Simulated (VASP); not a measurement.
Here is a VASP 6.6.1 calculation.

The input INCAR:

```
ALGO = Normal ; EDIFF = 1E-8
ENCUT = 520 ; ISIF = 2
ISMEAR = -1 ; LASPH = True
LCHARG = False ; LEFG = True
LREAL = False ; LWAVE = False
NBANDS = 23 ; NELM = 100
PREC = Accurate ; SIGMA = 0.08
```

The input KPOINTS:

```
k-points
0
Gamma
  9 9 9
```

Contents of POSCAR:

```
LiZn
1.0
    0.0000000000      3.1110000000      3.0798900000
    3.1110000000      0.0000000000      3.0798900000
    3.1110000000      3.1110000000      0.0000000000
Li Zn
2 2
Direct
    0.5000000000      0.5000000000      0.5000000000
    0.7500000000      0.7500000000      0.7500000000
    0.0000000000      0.0000000000      0.0000000000
    0.2500000000      0.2500000000      0.2500000000
```

Potentials or basis: VASP PAW LDA potentials, release 64 (Li_sv, Zn).

The run is started by

```console
$ cat potpaw_LDA.64/Li_sv/POTCAR potpaw_LDA.64/Zn/POTCAR > POTCAR
$ mpirun -np 1 vasp_std > vasp.out
```

**Question.** Predict the band gap on the k mesh.

**Answer.** Zero (bands 15 and 16 overlap by 4.52 eV).

Caveat: the cell differs from its parent crystal (zz strain of -1 %); without QUAD_EFG the Cq values of the log hold for a quadrupole moment of 1 mb, not for the nuclei.

The VASP run behind this (4 atoms in its input) took 1.9 min (wall time) on one MPI rank of Intel Xeon 8481C. The host was shared with other jobs.
